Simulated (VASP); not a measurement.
Here is a VASP 6.6.1 calculation.

File INCAR:

```
PREC = Accurate ; ENCUT = 500
EDIFF = 1E-6 ; ISMEAR = 0
SIGMA = 0.15 ; LREAL = F
LASPH = T ; NELM = 120
ALGO = Normal ; ISIF = 2
LWAVE = F ; LCHARG = F
GGA = PE ; NBANDS = 26
GGA_COMPAT = F
```

File KPOINTS:

```
regular mesh
0
Gamma
  4 4 3
```

File POSCAR:

```
Ga2SiS
1.0
    3.4447748024      0.0000000000      0.0000000000
    0.0000000000      3.9221563698      0.0000000000
    0.0000000000      0.0000000000      6.5188604356
Ga Si S
2 1 1
Direct
    0.5000000000      0.0000000000      0.2638283211
    0.5000000000      0.0000000000      0.7361716789
    0.5000000000      0.5000000000      0.5000000000
    0.0000000000      0.0000000000      0.0000000000
```

Potentials or basis: VASP PAW PBE potentials, release 64 (Ga_d, Si, S).

Command:

```console
$ cat potpaw_PBE.64/Ga_d/POTCAR potpaw_PBE.64/Si/POTCAR potpaw_PBE.64/S/POTCAR > POTCAR
$ mpirun -np 1 vasp_std > vasp.out
```

Problem. Predict the largest force.

Solution. 0.019 eV/Å.

Problem. Estimate the band gap on the k mesh.

Solution. Zero (bands 18 and 19 overlap by 2.32 eV).

Forces in eV/Å, atoms in the order of the input:
```
Ga   0.000  0.000  0.019
Ga   0.000  0.000 -0.019
Si   0.000  0.000  0.000
S    0.000  0.000  0.000
```

Caveat: the k points lie up to 0.46 Å⁻¹ apart, too coarse for converged energies and pressures of a metal.

Timing: a run of the PBE single point behind this (4 atoms in its input) took 38 s of wall time on one MPI rank of Intel Xeon 8481C. The host was shared with other jobs, which can slow a run.
